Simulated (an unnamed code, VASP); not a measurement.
SnO2: VASP beside the unnamed code

The input INCAR:

```
PREC = Accurate
ENCUT = 600
EDIFF = 1E-6
ISMEAR = 0
SIGMA = 0.1
LREAL = F
LASPH = T
NELM = 80
ALGO = Normal
ISIF = 3
LWAVE = F
LCHARG = F
GGA = PE
IBRION = 2
NSW = 90
EDIFFG = -0.04
```

File KPOINTS:

```
Automatic mesh
0
Gamma
  4 4 4
```

File POSCAR:

```
SnO2
1.0
    0.0000000000      3.5744082300      3.5744082300
    3.5744082300      0.0000000000      3.5744082300
    3.5744082300      3.5744082300      0.0000000000
Sn O
2 4
Direct
    0.7500000000      0.7500000000      0.7500000000
    0.2500000000      0.2500000000      0.2500000000
    0.4048007900      0.4048007900      0.4048007900
    0.4048007900      0.4048007900      0.7855976400
    0.4048007900      0.7855976400      0.4048007900
    0.7855976400      0.4048007900      0.4048007900
```

Input for the unnamed code:

```yaml
crystal:
  lattice:
    - [0.0, 3.57440823, 3.57440823]
    - [3.57440823, 0.0, 3.57440823]
    - [3.57440823, 3.57440823, 0.0]
  atoms:
    - { symbol: Sn, position: [0.75, 0.75, 0.75] }
    - { symbol: Sn, position: [0.25, 0.25, 0.25] }
    - { symbol: O, position: [0.40480079, 0.40480079, 0.40480079] }
    - { symbol: O, position: [0.40480079, 0.40480079, 0.78559764] }
    - { symbol: O, position: [0.40480079, 0.78559764, 0.40480079] }
    - { symbol: O, position: [0.78559764, 0.40480079, 0.40480079] }
basis:
  ecutwfc: 420
kpoints:
  mp_grid: { grid: [4, 4, 4] }
hamiltonian:
  xc: pbe
scf:
  occupations: { method: gaussian, width: 0.1 }
  lower_state_search: "off"
output:
  forces: true
  stress: true
  eigenvalues: true
relax:
  adjacent_minimum: "off"
  f_tol: 0.04
  max_steps: 70
  cell: { stress_tol: 0.4 }
```

Alike in both runs: task relaxation of cell and atoms; functional PBE; k mesh 4 × 4 × 4; occupations gaussian, width 0.1 eV; no spin polarisation.

|  | VASP | unnamed code |
| --- | --- | --- |
| version | VASP 6.6.1 | unnamed code |
| potentials or method | VASP PAW PBE potentials, release 64 (Sn_d, O), cutoff 600 eV | scalar-relativistic, plane waves, PAW |
| valence electrons in the cell | 52 | 52 |

|  | VASP | unnamed code | unnamed code less VASP |
| --- | --- | --- | --- |
| gap on the k mesh at the Fermi level, each at its own relaxed structure (eV) | none | none | - |
| relaxed volume (Å³/atom) | 20.29 | 20.29 | +0.004 |
| relaxed cell length with the largest relative difference (Å) | 5.563 | 5.563 | +0.0004 |

A gap of «none» marks a metal or a gap that the smearing closes.

The k mesh is coarse, so the values compare programs but aren't converged. Noted on VASP's run: the volume moved by over 15 %.

How long it took:

|  | VASP | unnamed code |
| --- | --- | --- |
| wall time | not given | 25 s |
| run on | 1 core | 1 thread |
| processor | Intel Xeon 6975P-C | Arm Neoverse V2 |
| launch command | `mpirun -np 1 vasp_std > vasp.out` | `dft run input.yaml --threads 1 --pin off --max-ram 2560MiB --backend cpu --events-out ev --progress --plain --runs-dir out` |

Each run was timed once on a shared host, so it is rough. The unnamed code's time covers its whole relaxation, of 9 steps. The unnamed code was a development build.
